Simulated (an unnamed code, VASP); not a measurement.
This is a calculation of Re for the unnamed code.

File input.yaml:

```yaml
crystal:
  lattice:
    - [2.7608, 0.0, 0.0]
    - [-1.3804, 2.3909229348, 0.0]
    - [0.0, 0.0, 4.4582]
  atoms:
    - { symbol: Re, position: [0.6666666667, 0.3333333333, 0.75] }
    - { symbol: Re, position: [0.3333333333, 0.6666666667, 0.25] }
kpoints:
  mp_grid: { grid: [11, 11, 6] }
scf:
  occupations: { method: gaussian, width: 0.028 }
hamiltonian:
  xc: pbe
  pseudopotentials: { kind: all_electron, lapw: { basis_error: 0.001 } }
output:
  forces: true
  stress: true
  eigenvalues: true
```

Potentials or basis: all-electron LAPW, scalar-relativistic.

Command:

```console
$ dft run input.yaml --threads 1 --pin off --max-ram 3072MiB --backend cpu --events-out ev --progress --plain --runs-dir out
```

Q: Translate it to VASP 6.6.1. Potentials there: VASP PAW PBE potentials, release 64 (Re).

A: As run (the cutoff follows the program's own potentials):

INCAR

```
SYSTEM = Re
ALGO     = Normal         ! electronic algorithm
EDIFF    = 1E-6           ! SCF threshold, eV
ENCUT    = 520            ! plane-wave cutoff, eV
GGA      = PE             ! functional
ISIF     = 2              ! what is computed and relaxed
ISMEAR   = 0              ! smearing method
LASPH    = .TRUE.         ! aspherical terms in the spheres
LCHARG   = .TRUE.         ! write CHGCAR
LELF     = .TRUE.         ! ELF
LREAL    = .FALSE.        ! projectors in reciprocal space
LVHAR    = .TRUE.       
LWAVE    = .FALSE.        ! write WAVECAR
NBANDS   = 14             ! bands
NELM     = 100            ! most SCF steps
PREC     = Accurate       ! precision mode
SIGMA    = 0.028000000000000004 ! smearing width, eV
```

The input KPOINTS:

```
k-points
0
G
  11 11 6
  0 0 0
```

File POSCAR:

```
Re
1.0
    2.7608000000      0.0000000000      0.0000000000
   -1.3804000000      2.3909229348      0.0000000000
    0.0000000000      0.0000000000      4.4582000000
Re
2
Direct
    0.6666666667      0.3333333333      0.7500000000
    0.3333333333      0.6666666667      0.2500000000
```

Potentials or basis: VASP PAW PBE potentials, release 64 (Re).

Run with:

```bash
$ cat potpaw_PBE.64/Re/POTCAR > POTCAR
$ mpirun -np 1 vasp_std > vasp.out
```

Both were run:

|  | VASP | unnamed code | unnamed code less VASP |
| --- | --- | --- | --- |
| gap on the k mesh at the Fermi level (eV) | none | none | - |
| pressure (GPa) | 5.4 | 5.9 | +0.50 |
| traceless stress, the component that is largest in VASP (GPa) | -0.63 | -0.51 | +0.124 |

A gap of «none» marks a metal or a gap that the smearing closes. The unnamed code ran all-electron here, and VASP with PAW potentials.

Spin-orbit coupling is off throughout.

Run times:

|  | unnamed code | VASP |
| --- | --- | --- |
| wall time | 13 s | not given |
| run on | 1 thread | 1 core |
| processor | Intel Xeon 6975P-C (Granite Rapids) | AMD EPYC 7R13 (Zen 3) |
| launch command | `dft run input.yaml --threads 1 --pin off --max-ram 3072MiB --backend cpu --events-out ev --progress --plain --runs-dir out` | `mpirun -np 1 vasp_std > vasp.out` |

Each time is that of a single run on a shared host, so it is rough. A time includes anything else that the run computed. The unnamed code was a development build. These times show the scale of the cost.
